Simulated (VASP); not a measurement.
# C2H6 in VASP: further runs

C2H6 is run at these levels: LDA, revPBE+D3(BJ), PBE+D4, PBE+D3(BJ); tasks: single point.

Everything below comes from runs of VASP 6.6.1. Logs are shortened: lines on timing, memory, paths and dates and some standing lists are left out, and cuts for length are marked.

### 1 The cell of the first run

The cell holds a molecule in a box, 8 atoms: a = 13.084 Å, b = 13.584 Å, c = 14.084 Å, α = 90.00°, β = 90.00°, γ = 90.00°.

### 2 Single point, LDA

INCAR reads:

```
SYSTEM = H3C
PREC = Accurate
ENCUT = 520
EDIFF = 1E-6
ISMEAR = 0
SIGMA = 0.005
LREAL = .False.
LASPH = .True.
NELM = 120
ALGO = Normal
ISIF = 2
LWAVE = .False.
LCHARG = .False.
GGA = CA
NBANDS = 17
GGA_COMPAT = .False.
NELMDL = -8
```

KPOINTS reads:

```
Automatic mesh
0
Gamma
  1 1 1
  0 0 0
```

POSCAR reads:

```
H3C
1.0
   13.0840340850      0.0000000000      0.0000000000
    0.0000000000     13.5840340850      0.0000000000
    0.0000000000      0.0000000000     14.0840340850
C H
2 6
Direct
    0.5593326700      0.5133833000      0.5063818900
    0.4449241100      0.4961193500      0.4927053900
    0.5750977100      0.5520009700      0.5733316800
    0.6017809900      0.4436349700      0.5079718900
    0.5913683400      0.5581417700      0.4486433500
    0.4128707200      0.4514238700      0.5504837500
    0.4291657900      0.4574443200      0.4257960500
    0.4024888900      0.5658810000      0.4910565100
```

Potentials or basis: VASP PAW LDA potentials, release 64 (C, H).

Launch:

```sh
cat potpaw_LDA.64/C/POTCAR potpaw_LDA.64/H/POTCAR > POTCAR
mpirun -np 1 vasp_gam > vasp.out
```

OUTCAR:

```text
SYSTEM = H3C
   PREC = Accurate
   ENCUT = 520
   EDIFF = 1E-6
   ISMEAR = 0
   LREAL = .False.
   LASPH = .True.
   NELM = 120
   ISIF = 2
   GGA = CA
   NELMDL = -8

 ion  position               nearest neighbor table
   1  0.559  0.513  0.506-   5 1.10   4 1.10   3 1.10   2 1.53
   2  0.445  0.496  0.493-   7 1.10   6 1.10   8 1.10   1 1.53
   3  0.575  0.552  0.573-   1 1.10
   4  0.602  0.444  0.508-   1 1.10
   5  0.591  0.558  0.449-   1 1.10
   6  0.413  0.451  0.550-   2 1.10
   7  0.429  0.457  0.426-   2 1.10
   8  0.402  0.566  0.491-   2 1.10

  LATTYP: Found a simple orthorhombic cell.
 ALAT       =    13.0840340850
 B/A-ratio  =     1.0382145137
 C/A-ratio  =     1.0764290274

  Lattice vectors:

 A1 = (  13.0840340850,   0.0000000000,   0.0000000000)
 A2 = (   0.0000000000,  13.5840340850,   0.0000000000)
 A3 = (   0.0000000000,   0.0000000000,  14.0840340850)

Analysis of symmetry for initial positions (statically):
=====================================================================
 Subroutine PRICEL returns:
 Original cell was already a primitive cell.

 Routine SETGRP: Setting up the symmetry group for a
 simple orthorhombic supercell.

 Subroutine GETGRP returns: Found  1 space group operations
 (whereof  1 operations were pure point group operations)
 out of a pool of  8 trial point group operations.

The static configuration has the point symmetry C_1 .

Analysis of symmetry for dynamics (positions and initial velocities):
=====================================================================
 Subroutine PRICEL returns:
 Original cell was already a primitive cell.

 Routine SETGRP: Setting up the symmetry group for a
 simple orthorhombic supercell.

 Subroutine GETGRP returns: Found  1 space group operations
 (whereof  1 operations were pure point group operations)
 out of a pool of  8 trial point group operations.

The dynamic configuration has the point symmetry C_1 .

 Subroutine INISYM returns: Found  1 space group operations
 (whereof  1 operations are pure point group operations),
 and found     1 'primitive' translations

----------------------------------------------------------------------------------------

                                     Primitive cell

  volume of cell :    2503.2112

  direct lattice vectors                    reciprocal lattice vectors
    13.084034085  0.000000000  0.000000000     0.076429027  0.000000000  0.000000000
     0.000000000 13.584034085  0.000000000     0.000000000  0.073615834  0.000000000
     0.000000000  0.000000000 14.084034085     0.000000000  0.000000000  0.071002384

  length of vectors
    13.084034085 13.584034085 14.084034085     0.076429027  0.073615834  0.071002384

  position of ions in fractional coordinates (direct lattice)
     0.559332670  0.513383300  0.506381890
     0.444924110  0.496119350  0.492705390
     0.575097710  0.552000970  0.573331680
     0.601780990  0.443634970  0.507971890
     0.591368340  0.558141770  0.448643350
     0.412870720  0.451423870  0.550483750
     0.429165790  0.457444320  0.425796050
     0.402488890  0.565881000  0.491056510

  ion indices of the primitive-cell ions
   primitive index   ion index
                 1           1
                 2           2
                 3           3
                 4           4
                 5           5
                 6           6
                 7           7
                 8           8

----------------------------------------------------------------------------------------

 KPOINTS: Automatic mesh

Automatic generation of k-mesh.
 Grid dimensions read from file:
 generate k-points for:    1    1    1

 Generating k-lattice:

  Cartesian coordinates                     Fractional coordinates (reciprocal lattice)
     0.076429027  0.000000000  0.000000000     1.000000000  0.000000000  0.000000000
     0.000000000  0.073615834  0.000000000     0.000000000  1.000000000  0.000000000
     0.000000000  0.000000000  0.071002384     0.000000000  0.000000000  1.000000000

  Length of vectors
     0.076429027  0.073615834  0.071002384

  Shift w.r.t. Gamma in fractional coordinates (k-lattice)
     0.000000000  0.000000000  0.000000000

 Subroutine IBZKPT returns following result:
 ===========================================

 Found      1 irreducible k-points:

 Following reciprocal coordinates:
            Coordinates               Weight
  0.000000  0.000000  0.000000      1.000000
   k-points           NKPTS =      1   k-points in BZ     NKDIM =      1   number of bands    NBANDS=     17
   number of dos      NEDOS =    301   number of ions     NIONS =      8
   total plane-waves  NPLWV = ******
   dimension x,y,z NGX =    98 NGY =  108 NGZ =  108
   dimension x,y,z NGXF=   196 NGYF=  216 NGZF=  216
   ions per type =               2   6
   NGX,Y,Z   is equivalent  to a cutoff of  12.45, 13.22, 12.75 a.u.
   NGXF,Y,Z  is equivalent  to a cutoff of  24.90, 26.43, 25.50 a.u.
 SYSTEM =  H3C
   PREC   = accura    normal or accurate (medium, high low for compatibility)
   ISTART =      0    job   : 0-new  1-cont  2-samecut
   ICHARG =      2    charge: 1-file 2-atom 10-const
   ISPIN  =      1    spin polarized calculation?
   LNONCOLLINEAR =      F non collinear calculations
   LSORBIT =      F    spin-orbit coupling
   LASPH  =      T    aspherical Exc in radial PAW
   ENCUT  =  520.0 eV  38.22 Ry    6.18 a.u.  24.33 25.26 26.19*2*pi/ulx,y,z
   NELM   =    120;   NELMIN=  2; NELMDL= -8     # of ELM steps
   EDIFF  = 0.1E-05   stopping-criterion for ELM
   LREAL  =      F    real-space projection
   EDIFFG = 0.1E-04   stopping-criterion for IOM
   NSW    =      0    number of steps for IOM
   IBRION =     -1    ionic relax: 0-MD 1-quasi-New 2-CG
   NFREE  =      0    steps in history (QN), initial steepest desc. (CG)
   ISIF   =      2    stress and relaxation
   ISYM   =      2    0-nonsym 1-usesym 2-fastsym
   POTIM  = 0.5000    time-step for ionic-motion
   TEBEG  =    0.0;   TEEND  =   0.0 temperature during run
   PSTRESS=    0.0 pullay stress
   NELECT =      14.0000    total number of electrons
   NUPDOWN=      -1.0000    fix difference up-down
   EMIN   =  10.00;   EMAX   =-10.00  energy-range for DOS
   EFERMI =   0.00;   METHOD = LEGACY
   ISMEAR =     0;   SIGMA  =   0.01  broadening in eV -4-tet -1-fermi 0-gaus
   EFERMI_NEDOS =   21; number of points for ismear=-14 and -15
   IALGO  =     38    algorithm
   IMIX   =      4    mixing-type and parameters
     AMIX     =   0.40;   BMIX     =  1.00
     AMIX_MAG =   1.60;   BMIX_MAG =  1.00
  volume/ion in A,a.u.               =     312.90      2111.56
  Fermi-wavevector in a.u.,A,eV,Ry     =   0.290593  0.549141  1.148934  0.084444
  Thomas-Fermi vector in A             =   1.149467
   LORBIT       =      0    0 simple, 1 ext, 2 COOP (PROOUT), +10 PAW based schemes
   GGA     = CA    functional components
   LHFCALC =     F    Hartree Fock is set to
   AEXX    =    0.0000 exact exchange contribution
   IVDW    =     0    specifies the selected vdW correction
   LEPSILON=     F    determine dielectric tensor
   LRPA    =     F    only Hartree local field effects (RPA)
 non-spin polarized calculation
 Gauss-broadening in eV      SIGMA  =   0.01
  energy-cutoff  :      520.00
  volume of cell :     2503.21
 maximum number of plane-waves:     33710
 NGX is ok and might be reduce to    98

 number of electron      13.9999999 magnetization

 Free energy of the ion-electron system (eV)
  ---------------------------------------------------
  ext. energy  EPLUGINS =         0.00000000
  ---------------------------------------------------
  free energy    TOTEN  =       -42.13336186 eV

  energy without entropy =      -42.13336186  energy(sigma->0) =      -42.13336186

 E-fermi :  -7.9478     XC(G=0):  -0.4039

 val. band max:       -8.0102917162   @ k =   0.0000   0.0000   0.0000
 cond. band min:      -0.4188291395   @ k =   0.0000   0.0000   0.0000
 fundamental gap:      7.5914625767
 Fermi energy:        -7.9478358135

 k-point     1 :       0.0000    0.0000    0.0000
  band No.  band energies     occupation
      1     -18.3544      2.00000
      2     -14.8353      2.00000
      3     -10.4622      2.00000
      4     -10.4621      2.00000
      5      -8.9109      2.00000
      6      -8.0104      2.00000
[... 9 lines left out ...]
     16       1.2626      0.00000
     17       1.2714      0.00000

------------------------ aborting loop because EDIFF is reached ----------------------------------------

  FORCE on cell =-STRESS in cart. coord.  units (eV):
  Direction    XX          YY          ZZ          XY          YZ          ZX
  --------------------------------------------------------------------------------------
  -------------------------------------------------------------------------------------
  Total       -0.6420890      0.1404854      0.1487165     -0.1249972     -0.0163643     -0.1036302
  in kB       -0.4109683      0.0899175      0.0951858     -0.0800043     -0.0104739     -0.0663284
  external PRESSURE =      -0.0752883 kB  Pullay stress =       0.0000000 kB

 VOLUME and BASIS-vectors are now :
 -----------------------------------------------------------------------------
  energy-cutoff  :      520.00
  volume of cell :     2503.21
      direct lattice vectors                 reciprocal lattice vectors
    13.084034085  0.000000000  0.000000000     0.076429027  0.000000000  0.000000000
     0.000000000 13.584034085  0.000000000     0.000000000  0.073615834  0.000000000
     0.000000000  0.000000000 14.084034085     0.000000000  0.000000000  0.071002384

 POSITION                                       TOTAL-FORCE (eV/Angst)
 -----------------------------------------------------------------------------------
      7.31833      6.97382      7.13190        -0.504451     -0.077674     -0.062094
      5.82140      6.73930      6.93928         0.503937      0.081493      0.066973
      7.52460      7.49840      8.07482         0.014083      0.042770      0.076994
      7.87372      6.02635      7.15429         0.044104     -0.080428      0.001350
      7.73748      7.58182      6.31871         0.032914      0.050768     -0.069368
      5.40201      6.13216      7.75303        -0.032427     -0.050606      0.068466
      5.61522      6.21394      5.99693        -0.015099     -0.044241     -0.080674
      5.26618      7.68695      6.91606        -0.043062      0.077917     -0.001647
 -----------------------------------------------------------------------------------
    total drift:                               -0.000241     -0.000052      0.000193

  FREE ENERGIE OF THE ION-ELECTRON SYSTEM (eV)
  ---------------------------------------------------
  free  energy   TOTEN  =       -42.1333618621 eV

  energy  without entropy=      -42.1333618621  energy(sigma->0) =      -42.13336186
```

It took 2.8 min on 1 thread of Intel Xeon 8481C, shared host; peak memory 1.2 GiB.

Results:

- Free energy: -42.1334 eV
- Largest force: 0.515 eV/Å
- Gap between the frontier levels: 7.59 eV

Forces on the atoms (eV/Å):
```
C   -0.504 -0.078 -0.062
C    0.504  0.081  0.067
H    0.014  0.043  0.077
H    0.044 -0.080  0.001
H    0.033  0.051 -0.069
H   -0.032 -0.051  0.068
H   -0.015 -0.044 -0.081
H   -0.043  0.078 -0.002
```

(Continued in part 2 of 2.)
